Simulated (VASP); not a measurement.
# Na2Te2H (C2/m) in VASP: single point with PBE

Aim: the single point of Na2Te2H with PBE.

Program: VASP 6.6.1. These are calculated values, not measurements. Logs are shortened: lines on timing, memory, paths and dates and some standing lists are left out, and cuts for length are marked.

## (1) The cell of the first run

It takes space group C2/m (No. 12, monoclinic). Conventional cell: a = 11.030 Å, b = 3.469 Å, c = 7.437 Å, α = 90.00°, β = 104.52°, γ = 90.00°. Na (site symmetry m) has 4 Te at 3.05 to 3.22 Å and 5 Na at 3.47 to 4.06 Å and 3 H at 3.75 to 3.91 Å within 4.1 Å. Te (site symmetry m) has 2 H at 2.47 Å and 4 Na at 3.05 to 3.22 Å within 3.3 Å. H (site symmetry 2/m) has 4 Te at 2.47 Å within 3.3 Å.

The cell was generated, and may not be a known phase.

## (2) Single point, PBE

Input file INCAR:

```
SYSTEM = Na2Te2H
ALGO     = Normal         ! electronic algorithm
EDIFF    = 1E-6           ! SCF threshold, eV
ENCUT    = 500            ! plane-wave cutoff, eV
GGA      = PE             ! functional
GGA_COMPAT= .FALSE.      
ISIF     = 2              ! what is computed and relaxed
ISMEAR   = 0              ! smearing method
LASPH    = .TRUE.         ! aspherical terms in the spheres
LCHARG   = .FALSE.        ! write CHGCAR
LREAL    = .FALSE.        ! projectors in reciprocal space
LWAVE    = .FALSE.        ! write WAVECAR
NBANDS   = 22             ! bands
NELM     = 120            ! most SCF steps
PREC     = Accurate       ! precision mode
SIGMA    = 0.2            ! smearing width, eV
```

Input file KPOINTS:

```
k-points
0
G
  5 5 3
  0 0 0
```

Input file POSCAR:

```
Na2Te2H
1.0
    5.5144958624     -1.7343738904      0.0650422510
    5.5144958624      1.7343738904      0.0650422510
   -1.9499871321      0.0000000000      7.1768921561
Na Te H
2 2 1
Direct
    0.1600483519      0.1600483519      0.6768585609
    0.8399516481      0.8399516481      0.3231414391
    0.0941170605      0.0941170605      0.2298093694
    0.9058829395      0.9058829395      0.7701906306
    0.5000000000      0.5000000000      0.0000000000
```

Potentials or basis: VASP PAW PBE potentials, release 64 (Na_pv, Te, H).

The run is started by

```console
$ cat potpaw_PBE.64/Na_pv/POTCAR potpaw_PBE.64/Te/POTCAR potpaw_PBE.64/H/POTCAR > POTCAR
$ mpirun -np 1 vasp_std > vasp.out
```

OUTCAR:

```text
SYSTEM = Na2Te2H
   EDIFF = 1E-6
   ENCUT = 500
   GGA = PE
   ISIF = 2
   ISMEAR = 0
   LASPH = .TRUE.
   LREAL = .FALSE.
   NELM = 120
   PREC = Accurate

 ion  position               nearest neighbor table
   1  0.160  0.160  0.677-   4 3.05   4 3.15   4 3.15   3 3.22
   2  0.840  0.840  0.323-   3 3.05   3 3.15   3 3.15   4 3.22
   3  0.094  0.094  0.230-   2 3.05   2 3.15   2 3.15   1 3.22   4 3.53
   4  0.906  0.906  0.770-   1 3.05   1 3.15   1 3.15   2 3.22   3 3.53
   5  0.500  0.500  0.000-

  LATTYP: Found a base centered monoclinic cell.
 ALAT       =    11.0297588570
 B/A-ratio  =     0.3144899019
 C/A-ratio  =     0.6742744724
 COS(beta)  =    -0.2507982082

  Lattice vectors:

 A1 = (   5.5144958624,  -1.7343738904,   0.0650422510)
 A2 = (   5.5144958624,   1.7343738904,   0.0650422510)
 A3 = (  -1.9499871321,   0.0000000000,   7.1768921561)

Analysis of symmetry for initial positions (statically):
=====================================================================
 Subroutine PRICEL returns:
 Original cell was already a primitive cell.

 Routine SETGRP: Setting up the symmetry group for a
 base centered monoclinic supercell.

 Subroutine GETGRP returns: Found  4 space group operations
 (whereof  4 operations were pure point group operations)
 out of a pool of  4 trial point group operations.

The static configuration has the point symmetry C_2h.

Analysis of symmetry for dynamics (positions and initial velocities):
=====================================================================
 Subroutine PRICEL returns:
 Original cell was already a primitive cell.

 Routine SETGRP: Setting up the symmetry group for a
 base centered monoclinic supercell.

 Subroutine GETGRP returns: Found  4 space group operations
 (whereof  4 operations were pure point group operations)
 out of a pool of  4 trial point group operations.

The dynamic configuration has the point symmetry C_2h.

 Subroutine INISYM returns: Found  4 space group operations
 (whereof  4 operations are pure point group operations),
 and found     1 'primitive' translations

----------------------------------------------------------------------------------------

                                     Primitive cell

  volume of cell :     137.7224

  direct lattice vectors                    reciprocal lattice vectors
     5.514495862 -1.734373890  0.065042251     0.090380479 -0.288288473  0.024556698
     5.514495862  1.734373890  0.065042251     0.090380479  0.288288473  0.024556698
    -1.949987132  0.000000000  7.176892156    -0.001638188  0.000000000  0.138890976

  length of vectors
     5.781171845  5.781171845  7.437084835     0.303120283  0.303120283  0.138900636

  position of ions in fractional coordinates (direct lattice)
     0.160048352  0.160048352  0.676858561
     0.839951648  0.839951648  0.323141439
     0.094117060  0.094117060  0.229809369
     0.905882940  0.905882940  0.770190631
     0.500000000  0.500000000  0.000000000

  ion indices of the primitive-cell ions
   primitive index   ion index
                 1           1
                 2           2
                 3           3
                 4           4
                 5           5

----------------------------------------------------------------------------------------

 KPOINTS: k-points

Automatic generation of k-mesh.
 Grid dimensions read from file:
 generate k-points for:    5    5    3

 Generating k-lattice:

  Cartesian coordinates                     Fractional coordinates (reciprocal lattice)
     0.018076096 -0.057657695  0.004911340     0.200000000  0.000000000  0.000000000
     0.018076096  0.057657695  0.004911340     0.000000000  0.200000000  0.000000000
    -0.000546063  0.000000000  0.046296992     0.000000000  0.000000000  0.333333333

  Length of vectors
     0.060624057  0.060624057  0.046300212

  Shift w.r.t. Gamma in fractional coordinates (k-lattice)
     0.000000000  0.000000000  0.000000000

 Subroutine IBZKPT returns following result:
 ===========================================

 Found     24 irreducible k-points:

 Following reciprocal coordinates:
            Coordinates               Weight
  0.000000  0.000000  0.000000      1.000000
  0.200000  0.000000 -0.000000      4.000000
  0.400000  0.000000 -0.000000      4.000000
  0.200000  0.200000 -0.000000      2.000000
  0.400000  0.200000  0.000000      4.000000
 -0.400000  0.200000 -0.000000      4.000000
[... 16 lines left out ...]
 -0.200000 -0.400000  0.333333      4.000000
 -0.200000 -0.200000  0.333333      2.000000
   k-points           NKPTS =     24   k-points in BZ     NKDIM =     24   number of bands    NBANDS=     22
   number of dos      NEDOS =    301   number of ions     NIONS =      5
   total plane-waves  NPLWV =  95256
   dimension x,y,z NGX =    42 NGY =   42 NGZ =   54
   dimension x,y,z NGXF=    84 NGYF=   84 NGZF=  108
   ions per type =               2   2   1
   NGX,Y,Z   is equivalent  to a cutoff of  12.08, 12.08, 12.07 a.u.
   NGXF,Y,Z  is equivalent  to a cutoff of  24.16, 24.16, 24.14 a.u.
 SYSTEM =  Na2Te2H
   PREC   = accura    normal or accurate (medium, high low for compatibility)
   ISTART =      0    job   : 0-new  1-cont  2-samecut
   ICHARG =      2    charge: 1-file 2-atom 10-const
   ISPIN  =      1    spin polarized calculation?
   LNONCOLLINEAR =      F non collinear calculations
   LSORBIT =      F    spin-orbit coupling
   LASPH  =      T    aspherical Exc in radial PAW
   ENCUT  =  500.0 eV  36.75 Ry    6.06 a.u.  10.54 10.54 13.56*2*pi/ulx,y,z
   NELM   =    120;   NELMIN=  2; NELMDL= -5     # of ELM steps
   EDIFF  = 0.1E-05   stopping-criterion for ELM
   LREAL  =      F    real-space projection
   EDIFFG = 0.1E-04   stopping-criterion for IOM
   NSW    =      0    number of steps for IOM
   IBRION =     -1    ionic relax: 0-MD 1-quasi-New 2-CG
   NFREE  =      0    steps in history (QN), initial steepest desc. (CG)
   ISIF   =      2    stress and relaxation
   ISYM   =      2    0-nonsym 1-usesym 2-fastsym
   POTIM  = 0.5000    time-step for ionic-motion
   TEBEG  =    0.0;   TEEND  =   0.0 temperature during run
   PSTRESS=    0.0 pullay stress
   NELECT =      27.0000    total number of electrons
   NUPDOWN=      -1.0000    fix difference up-down
   EMIN   =  10.00;   EMAX   =-10.00  energy-range for DOS
   EFERMI =   0.00;   METHOD = LEGACY
   ISMEAR =     0;   SIGMA  =   0.20  broadening in eV -4-tet -1-fermi 0-gaus
   EFERMI_NEDOS =   21; number of points for ismear=-14 and -15
   IALGO  =     38    algorithm
   IMIX   =      4    mixing-type and parameters
     AMIX     =   0.40;   BMIX     =  1.00
     AMIX_MAG =   1.60;   BMIX_MAG =  1.00
  volume/ion in A,a.u.               =      27.54       185.88
  Fermi-wavevector in a.u.,A,eV,Ry     =   0.951031  1.797188 12.305920  0.904460
  Thomas-Fermi vector in A             =   2.079463
   LORBIT       =      0    0 simple, 1 ext, 2 COOP (PROOUT), +10 PAW based schemes
   GGA     = PE    functional components
   LHFCALC =     F    Hartree Fock is set to
   AEXX    =    0.0000 exact exchange contribution
   IVDW    =     0    specifies the selected vdW correction
   LEPSILON=     F    determine dielectric tensor
   LRPA    =     F    only Hartree local field effects (RPA)
 non-spin polarized calculation
 Gauss-broadening in eV      SIGMA  =   0.20
  energy-cutoff  :      500.00
  volume of cell :      137.72
 maximum number of plane-waves:      3516
 NGX is ok and might be reduce to    42

 number of electron      26.9999990 magnetization

 Free energy of the ion-electron system (eV)
  ---------------------------------------------------
  ext. energy  EPLUGINS =         0.00000000
  ---------------------------------------------------
  free energy    TOTEN  =       -12.89394739 eV

  energy without entropy =      -12.86338920  energy(sigma->0) =      -12.87866829

 E-fermi :   2.6665     XC(G=0):  -7.8206

 val. band max:        2.6586031221   @ k =  -0.4000   0.0000   0.3333
 cond. band min:       2.7666231127   @ k =  -0.2000   0.4000   0.3333
 fundamental gap:      0.1080199906
 Fermi energy:         2.6664847593

 k-point     1 :       0.0000    0.0000    0.0000
  band No.  band energies     occupation
      1     -21.5981      2.00000
      2     -21.5977      2.00000
      3     -21.5841      2.00000
      4     -21.5784      2.00000
      5     -21.5607      2.00000
      6     -21.5537      2.00000
[... 14 lines left out ...]
     21      10.0126      0.00000
     22      10.1019      0.00000

 k-point     2 :       0.2000    0.0000   -0.0000
  band No.  band energies     occupation
      1     -21.6117      2.00000
      2     -21.6113      2.00000
      3     -21.5823      2.00000
      4     -21.5774      2.00000
      5     -21.5585      2.00000
      6     -21.5526      2.00000
[... 14 lines left out ...]
     21       9.4202      0.00000
     22      10.0034      0.00000

 k-point     3 :       0.4000    0.0000   -0.0000
  band No.  band energies     occupation
      1     -21.6338      2.00000
      2     -21.6330      2.00000
      3     -21.5794      2.00000
      4     -21.5760      2.00000
      5     -21.5548      2.00000
      6     -21.5510      2.00000
[... 14 lines left out ...]
     21       8.7125      0.00000
     22       9.5944      0.00000
[... 476 lines left out ...]
 k-point    23 :      -0.2000   -0.4000    0.3333
  band No.  band energies     occupation
      1     -21.6120      2.00000
      2     -21.6110      2.00000
      3     -21.5819      2.00000
      4     -21.5786      2.00000
      5     -21.5574      2.00000
      6     -21.5539      2.00000
[... 14 lines left out ...]
     21      10.0711      0.00000
     22      10.7485      0.00000

 k-point    24 :      -0.2000   -0.2000    0.3333
  band No.  band energies     occupation
      1     -21.5983      2.00000
      2     -21.5974      2.00000
      3     -21.5837      2.00000
      4     -21.5794      2.00000
      5     -21.5600      2.00000
      6     -21.5545      2.00000
[... 14 lines left out ...]
     21      10.0117      0.00000
     22      10.9006      0.00000

------------------------ aborting loop because EDIFF is reached ----------------------------------------

  FORCE on cell =-STRESS in cart. coord.  units (eV):
  Direction    XX          YY          ZZ          XY          YZ          ZX
  --------------------------------------------------------------------------------------
  -------------------------------------------------------------------------------------
  Total        0.1930927      0.0691003     -0.1355806      0.0000000      0.0000000      0.1601365
  in kB        2.2463218      0.8038704     -1.5772607      0.0000000      0.0000000      1.8629295
  external PRESSURE =       0.4909772 kB  Pullay stress =       0.0000000 kB

 VOLUME and BASIS-vectors are now :
 -----------------------------------------------------------------------------
  energy-cutoff  :      500.00
  volume of cell :      137.72
      direct lattice vectors                 reciprocal lattice vectors
     5.514495862 -1.734373890  0.065042251     0.090380479 -0.288288473  0.024556698
     5.514495862  1.734373890  0.065042251     0.090380479  0.288288473  0.024556698
    -1.949987132  0.000000000  7.176892156    -0.001638188  0.000000000  0.138890976

 POSITION                                       TOTAL-FORCE (eV/Angst)
 -----------------------------------------------------------------------------------
      0.44531      0.00000      4.87856         0.012425      0.000000     -0.010922
      8.63370      0.00000      2.42842        -0.012425      0.000000      0.010922
      0.58989      0.00000      1.66156         0.038412      0.000000     -0.034895
      8.48911      0.00000      5.64542        -0.038412      0.000000      0.034895
      5.51450      0.00000      0.06504         0.000000     -0.000000      0.000000
 -----------------------------------------------------------------------------------
    total drift:                                0.000000     -0.000000     -0.000000

  FREE ENERGIE OF THE ION-ELECTRON SYSTEM (eV)
  ---------------------------------------------------
  free  energy   TOTEN  =       -12.8939473896 eV

  energy  without entropy=      -12.8633891970  energy(sigma->0) =      -12.87866829
```

It took 93 s on 1 thread of Intel Xeon (Emerald Rapids), shared host; peak memory 0.31 GiB.

What came out:

```yaml
Free_energy: -12.8939 eV
Pressure: 0.0 GPa
Largest_force: 0.052 eV/Å
Band_gap_on_the_k_mesh: zero (an odd number of electrons rules out a gap without spin polarisation)
```

Forces on the atoms (eV/Å):
```
Na   0.012  0.000 -0.011
Na  -0.012  0.000  0.011
Te   0.038  0.000 -0.035
Te  -0.038  0.000  0.035
H    0.000  0.000  0.000
```

Stress tensor (GPa, compression positive):
```
 0.22  0.00  0.19
 0.00  0.08  0.00
 0.19  0.00 -0.16
```

Caveat: the k points lie up to 0.38 Å⁻¹ apart, too coarse for converged energies and pressures of a metal; spin-orbit coupling is left out, which moves the levels of the heavy elements; an odd number of electrons without spin polarisation forces a metal; a magnetic or distorted state may lie lower.

The gap in the log of VASP goes by the Fermi energy; the results here count the filled bands.